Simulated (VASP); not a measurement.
Input of a VASP 6.6.1 run:

Contents of INCAR:

```
SYSTEM = Fe2B
  PREC = Accurate
  ENCUT = 520
  EDIFF = 1E-7
  ISMEAR = 0
  SIGMA = 0.1
  LREAL = .False.
  LASPH = .True.
  NELM = 150
  ALGO = Fast
  ISIF = 2
  LWAVE = .False.
  LCHARG = .False.
  ISPIN = 2
  MAGMOM = 1.81 1.81 1.81 1.81 0 0
  LORBIT = 11
  LMAXMIX = 4
  GGA = PS
  NBANDS = 32
```

Contents of KPOINTS:

```
Automatic mesh
0
Gamma
  12 12 12
  0 0 0
```

The input POSCAR:

```
Fe2B
1.0
   -2.4313701827      2.4313701827      1.9857291810
    2.4313701827     -2.4313701827      1.9857291810
    2.4313701827      2.4313701827     -1.9857291810
Fe B
4 2
Direct
    0.1617013480      0.6617013480      0.8234026960
    0.3382986520      0.1617013480      0.5000000000
    0.8382986520      0.3382986520      0.1765973040
    0.6617013480      0.8382986520      0.5000000000
    0.7500000000      0.7500000000      0.0000000000
    0.2500000000      0.2500000000      0.0000000000
```

Potentials or basis: VASP PAW PBE potentials, release 64 (Fe, B).

Command:

```console
$ cat potpaw_PBE.64/Fe/POTCAR potpaw_PBE.64/B/POTCAR > POTCAR
$ mpirun -np 1 vasp_std > vasp.out
```

Q: Predict the site moments.

A: Fe +1.15; B -0.07 μB.

Q: Predict the largest force.

A: 0.048 eV/Å.

Q: What does it give for the net moment?

A: 4.54 μB per cell.

Forces in eV/Å, atoms in the order of the input:
```
Fe  -0.034 -0.034  0.000
Fe  -0.034  0.034  0.000
Fe   0.034  0.034  0.000
Fe   0.034 -0.034  0.000
B    0.000  0.000  0.000
B    0.000  0.000  0.000
```

Caveat: the PAW data sets were made with another functional, which shifts forces and pressure a little.

Time and hardware: the PBEsol single point behind this (6 atoms in its input) took 8.4 min of wall time on one MPI rank of Intel Xeon Platinum 8488C (Sapphire Rapids). The host was shared with other jobs.
